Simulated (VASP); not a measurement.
# P (R-3m) in VASP: further runs, part 2 of 2

VASP 6.6.1.

## (4) Single point, PBE (17.08 Å³/atom)

This run uses another cell than the first one, of 17.08 Å³/atom.

File INCAR:

```
PREC     = Accurate       # precision mode
ENCUT    = 520            # plane-wave cutoff, eV
EDIFF    = 1E-7           # SCF threshold, eV
ISMEAR   = 0              # smearing method
SIGMA    = 0.1            # smearing width, eV
LREAL    = False          # projectors in reciprocal space
LASPH    = True           # aspherical terms in the spheres
NELM     = 80             # most SCF steps
ALGO     = Normal         # electronic algorithm
ISIF     = 2              # what is computed and relaxed
LWAVE    = False          # write WAVECAR
LCHARG   = False          # write CHGCAR
GGA      = PE             # functional
NBANDS   = 12             # bands
```

File KPOINTS:

```
regular mesh
0
Gamma
  18 18 18
```

File POSCAR:

```
P
1.0
    1.7519005944      1.0114602798      3.2124248658
   -1.7519005944      1.0114602798      3.2124248658
    0.0000000000     -2.0229205596      3.2124248658
P
2
Direct
    0.2261889440      0.2261889440      0.2261889440
    0.7738110560      0.7738110560      0.7738110560
```

Potentials or basis: VASP PAW PBE potentials, release 64 (P).

On the command line:

```bash
cat potpaw_PBE.64/P/POTCAR > POTCAR
mpirun -np 1 vasp_std > vasp.out
```

OUTCAR:

```text
PREC = Accurate
   ENCUT = 520
   EDIFF = 1E-7
   ISMEAR = 0
   LREAL = False
   LASPH = True
   NELM = 80
   ISIF = 2
   GGA = PE

 ion  position               nearest neighbor table
   1  0.226  0.226  0.226-   2 2.33   2 2.33   2 2.33   2 2.89   2 2.89   2 2.89
   2  0.774  0.774  0.774-   1 2.33   1 2.33   1 2.33   1 2.89   1 2.89   1 2.89

  LATTYP: Found a trigonal (rhomboedric) cell.
 ALAT       =     3.7962983429
 COS(alpha) =     0.5740797930

  Lattice vectors:

 A1 = (   1.7519005944,   1.0114602798,   3.2124248658)
 A2 = (  -1.7519005944,   1.0114602798,   3.2124248658)
 A3 = (   0.0000000000,  -2.0229205596,   3.2124248658)

Analysis of symmetry for initial positions (statically):
=====================================================================
 Subroutine PRICEL returns:
 Original cell was already a primitive cell.

 Routine SETGRP: Setting up the symmetry group for a
 trigonal (rhombohedral) supercell.

 Subroutine GETGRP returns: Found 12 space group operations
 (whereof 12 operations were pure point group operations)
 out of a pool of 12 trial point group operations.

The static configuration has the point symmetry D_3d.

Analysis of symmetry for dynamics (positions and initial velocities):
=====================================================================
 Subroutine PRICEL returns:
 Original cell was already a primitive cell.

 Routine SETGRP: Setting up the symmetry group for a
 trigonal (rhombohedral) supercell.

 Subroutine GETGRP returns: Found 12 space group operations
 (whereof 12 operations were pure point group operations)
 out of a pool of 12 trial point group operations.

The dynamic configuration has the point symmetry D_3d.

 Subroutine INISYM returns: Found 12 space group operations
 (whereof 12 operations are pure point group operations),
 and found     1 'primitive' translations

----------------------------------------------------------------------------------------

                                     Primitive cell

  volume of cell :      34.1541

  direct lattice vectors                    reciprocal lattice vectors
     1.751900594  1.011460280  3.212424866     0.285404321  0.164778262  0.103763776
    -1.751900594  1.011460280  3.212424866    -0.285404321  0.164778262  0.103763776
     0.000000000 -2.022920560  3.212424866     0.000000000 -0.329556523  0.103763776

  length of vectors
     3.796298343  3.796298343  3.796298343     0.345506039  0.345506039  0.345506039

  position of ions in fractional coordinates (direct lattice)
     0.226188944  0.226188944  0.226188944
     0.773811056  0.773811056  0.773811056

  ion indices of the primitive-cell ions
   primitive index   ion index
                 1           1
                 2           2

----------------------------------------------------------------------------------------

 KPOINTS: regular mesh

Automatic generation of k-mesh.
 Grid dimensions read from file:
 generate k-points for:   18   18   18

 Generating k-lattice:

  Cartesian coordinates                     Fractional coordinates (reciprocal lattice)
[... 22 lines left out ...]
  0.277778  0.000000  0.000000      6.000000
[... 16 lines left out ...]
 -0.277778  0.055556  0.000000     12.000000
 -0.222222  0.055556  0.000000     12.000000
 [... further k-points ...]
   k-points           NKPTS =    580   k-points in BZ     NKDIM =    580   number of bands    NBANDS=     12
   number of dos      NEDOS =    301   number of ions     NIONS =      2
   total plane-waves  NPLWV =  21952
   dimension x,y,z NGX =    28 NGY =   28 NGZ =   28
   dimension x,y,z NGXF=    56 NGYF=   56 NGZF=   56
   ions per type =               2
   NGX,Y,Z   is equivalent  to a cutoff of  12.26, 12.26, 12.26 a.u.
   NGXF,Y,Z  is equivalent  to a cutoff of  24.52, 24.52, 24.52 a.u.
 SYSTEM =  unknown system
   PREC   = accura    normal or accurate (medium, high low for compatibility)
   ISTART =      0    job   : 0-new  1-cont  2-samecut
   ICHARG =      2    charge: 1-file 2-atom 10-const
   ISPIN  =      1    spin polarized calculation?
   LNONCOLLINEAR =      F non collinear calculations
   LSORBIT =      F    spin-orbit coupling
   LASPH  =      T    aspherical Exc in radial PAW
   ENCUT  =  520.0 eV  38.22 Ry    6.18 a.u.   7.06  7.06  7.06*2*pi/ulx,y,z
   NELM   =     80;   NELMIN=  2; NELMDL= -5     # of ELM steps
   EDIFF  = 0.1E-06   stopping-criterion for ELM
   LREAL  =      F    real-space projection
   EDIFFG = 0.1E-05   stopping-criterion for IOM
   NSW    =      0    number of steps for IOM
   IBRION =     -1    ionic relax: 0-MD 1-quasi-New 2-CG
   NFREE  =      0    steps in history (QN), initial steepest desc. (CG)
   ISIF   =      2    stress and relaxation
   ISYM   =      2    0-nonsym 1-usesym 2-fastsym
   POTIM  = 0.5000    time-step for ionic-motion
   TEBEG  =    0.0;   TEEND  =   0.0 temperature during run
   PSTRESS=    0.0 pullay stress
   NELECT =      10.0000    total number of electrons
   NUPDOWN=      -1.0000    fix difference up-down
   EMIN   =  10.00;   EMAX   =-10.00  energy-range for DOS
   EFERMI =   0.00;   METHOD = LEGACY
   ISMEAR =     0;   SIGMA  =   0.10  broadening in eV -4-tet -1-fermi 0-gaus
   EFERMI_NEDOS =   21; number of points for ismear=-14 and -15
   IALGO  =     38    algorithm
   IMIX   =      4    mixing-type and parameters
     AMIX     =   0.40;   BMIX     =  1.00
     AMIX_MAG =   1.60;   BMIX_MAG =  1.00
  volume/ion in A,a.u.               =      17.08       115.24
  Fermi-wavevector in a.u.,A,eV,Ry     =   1.087078  2.054279 16.078526  1.181738
  Thomas-Fermi vector in A             =   2.223229
   LORBIT       =      0    0 simple, 1 ext, 2 COOP (PROOUT), +10 PAW based schemes
   GGA     = PE    functional components
   LHFCALC =     F    Hartree Fock is set to
   AEXX    =    0.0000 exact exchange contribution
   IVDW    =     0    specifies the selected vdW correction
   LEPSILON=     F    determine dielectric tensor
   LRPA    =     F    only Hartree local field effects (RPA)
 non-spin polarized calculation
 Gauss-broadening in eV      SIGMA  =   0.10
  energy-cutoff  :      520.00
  volume of cell :       34.15
 maximum number of plane-waves:       938
   NGX = 15   NGY = 15   NGZ = 15

 number of electron      10.0000000 magnetization

 Free energy of the ion-electron system (eV)
  ---------------------------------------------------
  ext. energy  EPLUGINS =         0.00000000
  ---------------------------------------------------
  free energy    TOTEN  =       -10.63741322 eV

  energy without entropy =      -10.63617611  energy(sigma->0) =      -10.63679466

 E-fermi :   8.2605     XC(G=0): -10.4962

 val. band max:        8.2520337920   @ k =   0.5000   0.0556  -0.0000
 cond. band min:       8.2605493140   @ k =   0.2778   0.1667   0.1667
 fundamental gap:      0.0085155220
 Fermi energy:         8.2605148658

 k-point     1 :       0.0000    0.0000    0.0000
  band No.  band energies     occupation
      1      -7.7924      2.00000
      2       4.1754      2.00000
      3       5.1943      2.00000
      4       5.4161      2.00000
      5       5.4161      2.00000
      6       9.4507      0.00000
      7      10.7599      0.00000
      8      10.7599      0.00000
      9      14.1457      0.00000
     10      14.1457      0.00000
     11      15.4258      0.00000
     12      15.5178      0.00000
[... 331 lines left out ...]
 k-point    24 :      -0.2222    0.0556    0.0000
  band No.  band energies     occupation
      1      -6.8430      2.00000
      2       0.5390      2.00000
      3       4.4758      2.00000
      4       5.2725      2.00000
      5       6.4703      2.00000
      6       9.3511      0.00000
      7       9.6955      0.00000
      8      10.4366      0.00000
      9      13.3836      0.00000
     10      14.2026      0.00000
     11      15.2478      0.00000
     12      19.0636      0.00000

 [... further k-points ...]

------------------------ aborting loop because EDIFF is reached ----------------------------------------

  FORCE on cell =-STRESS in cart. coord.  units (eV):
  Direction    XX          YY          ZZ          XY          YZ          ZX
  --------------------------------------------------------------------------------------
  -------------------------------------------------------------------------------------
  Total       -0.5330082     -0.5330082     -0.4674307      0.0000000     -0.0000000      0.0000000
  in kB      -25.0035670    -25.0035670    -21.9273049      0.0000000     -0.0000000      0.0000000
  external PRESSURE =     -23.9781463 kB  Pullay stress =       0.0000000 kB

 VOLUME and BASIS-vectors are now :
 -----------------------------------------------------------------------------
  energy-cutoff  :      520.00
  volume of cell :       34.15
      direct lattice vectors                 reciprocal lattice vectors
     1.751900594  1.011460280  3.212424866     0.285404321  0.164778262  0.103763776
    -1.751900594  1.011460280  3.212424866    -0.285404321  0.164778262  0.103763776
     0.000000000 -2.022920560  3.212424866     0.000000000 -0.329556523  0.103763776

 POSITION                                       TOTAL-FORCE (eV/Angst)
 -----------------------------------------------------------------------------------
      0.00000      0.00000      2.17984         0.000000     -0.000000     -0.040459
      0.00000      0.00000      7.45743         0.000000      0.000000      0.040459
 -----------------------------------------------------------------------------------
    total drift:                               -0.000000     -0.000000      0.000000

  FREE ENERGIE OF THE ION-ELECTRON SYSTEM (eV)
  ---------------------------------------------------
  free  energy   TOTEN  =       -10.6374132205 eV

  energy  without entropy=      -10.6361761075  energy(sigma->0) =      -10.63679466
```

Run time: 3.5 min. Hardware: 1 thread of Intel Xeon 6975P-C (Granite Rapids), shared host; peak memory 0.29 GiB.

What came out:

```
Free energy            : -10.6374 eV
Pressure               : -2.4 GPa
Largest force          : 0.040 eV/Å
Band gap on the k mesh : zero (bands 5 and 6 overlap by 0.78 eV)
```

Forces in eV/Å, atoms in the order of the input:
```
P    0.000  0.000 -0.040
P    0.000  0.000  0.040
```

## (5) Summary

```tsv
cell	gap on the mesh (eV)	pressure (GPa)	largest force (eV/Å)
a = 3.612 Å, angles 57.3°, 2 atoms, atomic positions A	none	1.4	0.04
a = 3.730 Å, angles 55.9°, 2 atoms, atomic positions B	none	-1.5	0.04
a = 3.796 Å, angles 55.0°, 2 atoms, atomic positions C	none	-2.4	0.04
```

Alike in all rows: task single point; level PBE; potentials or basis VASP PAW PBE potentials, release 64 (P); no spin polarisation; k mesh 18 × 18 × 18; cutoff (eV) 520; smearing gaussian 0.1 eV.

Absolute energies hang on the potentials; compare differences alone.

The gap in the log of VASP goes by the Fermi energy; the results here count the filled bands.